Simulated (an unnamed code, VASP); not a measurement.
# One calculation of Hf, two programs

```
CELL_PARAMETERS angstrom
3.24044 0.00000 0.00000
-1.62022 2.80630 0.00000
0.00000 0.00000 27.65538
ATOMIC_POSITIONS crystal
Hf 0.33333 0.66667 0.25327
Hf 0.66667 0.33333 0.33545
Hf 0.33333 0.66667 0.42809
Hf 0.66667 0.33333 0.51027
```

Alike in both runs: functional PBEsol; dispersion D3(BJ); k mesh 12 × 12 × 1; occupations methfessel-paxton of order 1, width 0.1 eV; no spin polarisation.

The unnamed code relaxed the structure, and its values are those at the end. VASP's run is a single point on that final structure, the one shown.

|  | VASP | unnamed code |
| --- | --- | --- |
| version | VASP 6.6.1 | unnamed code |
| potentials or method | VASP PAW PBE potentials, release 64 (Hf_pv) | scalar-relativistic, plane waves, PAW |
| plane-wave cutoff (eV) | 400 | 420 |
| valence electrons in the cell | 40 | 104 |

The unnamed code gave:

| Item | Value |
| --- | --- |
| gap on the k mesh at the Fermi level (eV) | none |
| rms of the force components (eV/Å) | 0.005 |

Problem. Estimate VASP's values.

Solution. gap on the k mesh at the Fermi level (eV): none; rms of the force components (eV/Å): 0.027.

VASP's potentials were made for PBE, not for PBEsol, and the unnamed code warns of the same on its side. A gap of «none» marks a metal or a gap that the smearing closes. VASP's potentials hold 40 valence electrons a cell and the unnamed code's 104, so a difference there can come from the potentials and not from the codes. The unnamed code's warnings: xc potential rough in thin density.

Spin-orbit coupling is off throughout.

How long it took:

|  | unnamed code | VASP |
| --- | --- | --- |
| wall time | 120 s | not given |
| run on | 2 threads | 1 core |
| processor | Intel Xeon Platinum 8488C (Sapphire Rapids) | Intel Xeon 8259CL |
| launch command | `dft run input.yaml --threads 2 --pin off --max-ram 5120MiB --backend cpu --events-out ev --progress --plain --runs-dir out` | `mpirun -np 1 vasp_std > vasp.out` |

Each run was timed once on a host shared with other jobs, which can slow it. The unnamed code's time covers its whole relaxation, of 5 steps. The unnamed code was a development build.
